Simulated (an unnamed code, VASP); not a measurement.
## Two plane-wave programs on Ni

The input INCAR:

```
PREC = Accurate
ENCUT = 520
EDIFF = 1E-6
ISMEAR = 0
SIGMA = 0.15
LREAL = F
LASPH = T
NELM = 80
ALGO = Fast
ISIF = 2
LWAVE = F
LCHARG = F
GGA = CA
NBANDS = 17
```

File KPOINTS:

```
Automatic mesh
0
Gamma
  20 20 12
```

POSCAR

```
Ni
1.0
   -1.3590661858      1.3590661858      1.3590661858
    1.3590661858     -1.3590661858      1.3590661858
    2.7181323716      2.7181323716      0.0000000000
Ni
2
Direct
    0.0058839791     -0.0888085645      0.0000000000
    0.4941160209      0.5888085645      0.5000000000
```

Input for the unnamed code:

```yaml
crystal:
  lattice:
    - [-1.3590661858, 1.3590661858, 1.3590661858]
    - [1.3590661858, -1.3590661858, 1.3590661858]
    - [2.7181323716, 2.7181323716, 0.0]
  atoms:
    - { symbol: Ni, position: [0.0058839791, -0.0888085645, 0.0] }
    - { symbol: Ni, position: [0.4941160209, 0.5888085645, 0.5] }
basis:
  ecutwfc: 520.0
kpoints:
  mp_grid: { grid: [20, 20, 12] }
hamiltonian:
  xc: lda
  pseudopotentials: { kind: paw, paw: { folder: soft_1 } }
scf:
  occupations: { method: gaussian, width: 0.15 }
output:
  forces: true
  stress: true
  eigenvalues: true
```

Change from the starting cell: mode 1 frozen in at -0.182 Å and mode 5 at -0.113 Å (largest displacements).

Alike in both runs: task single point; functional LDA; k mesh 20 × 20 × 12; occupations gaussian, width 0.15 eV; no spin polarisation.

```csv
,VASP,unnamed code
version,VASP 6.6.1,unnamed code
potentials or method,"VASP PAW LDA potentials, release 64 (Ni)","scalar-relativistic, plane waves, PAW"
plane-wave cutoff (eV),520,520
valence electrons in the cell,20,36
```

```tsv
	VASP	unnamed code	unnamed code less VASP
gap on the k mesh at the Fermi level (eV)	none	none	-
pressure (GPa)	3.4	3.4	+0.03
traceless stress, the component that is largest in VASP (GPa)	-6.32	-6.41	-0.083
rms of the force components (eV/Å)	0.512	0.519	+0.0072
```

The unnamed code warns that its potentials were made for another functional, while VASP's fit it. LDA's correlation is that of Perdew and Zunger in VASP and of Perdew and Wang (1992) in the unnamed code. Atom by atom the forces differ by 0.008 eV/Å (rms over components). A gap of «none» marks a metal or a gap that the smearing closes. VASP's potentials hold 20 valence electrons a cell and the unnamed code's 36, so a difference there can come from the potentials and not from the codes.

How long it took:

|  | unnamed code | VASP |
| --- | --- | --- |
| wall time | 41 s | not given |
| run on | 2 threads | 1 core |
| processor | Arm Neoverse N1 | Intel Xeon 8259CL |
| launch command | `dft run input.yaml --threads 2 --pin off --max-ram 4096MiB --backend cpu --events-out ev --progress --plain --runs-dir out` | `mpirun -np 1 vasp_std > vasp.out` |

Each run was timed once on a host shared with other jobs, which can slow it. A time includes anything else that the run computed. The unnamed code was a development build. These times show the scale of the cost.
